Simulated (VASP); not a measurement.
## AlInAsP (an interface model): single point with r2SCAN

The system is AlInAsP (an interface model).

```
In Al P As
1.0
     2.93900   -2.93900    0.00000
     0.00000    2.93900   -2.93900
    11.44920   11.44920   11.44920
In Al P As
3 3 3 3
Direct
  0.00000 0.00000 0.00537
  0.33333 0.66667 0.17612
  0.66667 0.33333 0.34738
  0.00000 0.00000 0.50957
  0.33333 0.66667 0.67167
  0.66667 0.33333 0.83347
  0.00000 0.00000 0.13325
  0.33333 0.66667 0.30433
  0.66667 0.33333 0.47657
  0.00000 0.00000 0.63370
  0.33333 0.66667 0.79582
  0.66667 0.33333 0.95667
```

* Program: VASP 6.6.1
* Task: single point
* Functional: r2SCAN
* Potentials or basis: VASP PAW PBE potentials, release 64 (In_d, Al, P, As)
* Cutoff: 440 eV
* k mesh: 4 × 4 × 1
* Occupations: fermi-dirac, width 0.05 eV
* Spin: no spin polarisation
* Dipole correction: no
* Further INCAR settings: ALGO = Normal; EDIFF = 1e-06; NBANDS = 51

| Item | Value |
| --- | --- |
| Pressure | -1.2 GPa |
| Largest force | 0.103 eV/Å |
| Band gap on the k mesh | 1.29 eV |

Forces in eV/Å, atoms in the order of the input:
```
In  -0.005 -0.005 -0.005
In   0.000  0.000  0.000
In   0.005  0.005  0.005
Al   0.031  0.031  0.031
Al   0.021  0.021  0.021
Al   0.027  0.027  0.027
P    0.000  0.000  0.000
P   -0.006 -0.006 -0.006
P    0.018  0.018  0.018
As  -0.017 -0.017 -0.017
As  -0.015 -0.015 -0.015
As  -0.059 -0.059 -0.059
```

Stress tensor (GPa, compression positive):
```
-1.18  0.76  0.76
 0.76 -1.18  0.76
 0.76  0.76 -1.18
```

Levels at points of the mesh, in eV from the valence-band top:
| k point | band 37 | band 38 | band 39 | band 40 | band 41 | band 42 |
| --- | --- | --- | --- | --- | --- | --- |
| (0.00, 0.00, 0.00) | -0.19 | 0.00 | 0.00 | 1.29 | 1.49 | 1.81 |
| (0.50, 0.00, 0.00) | -1.59 | -1.10 | -1.05 | 1.45 | 1.86 | 2.00 |

Wall time 11 min on 1 thread of AMD EPYC 7R13 (shared host), peak memory 0.35 GiB.

Caveat: the k points lie up to 0.44 Å⁻¹ apart; the PAW data sets were made with another functional, which shifts forces and pressure a little; spin-orbit coupling is left out, which moves the levels of the heavy elements.
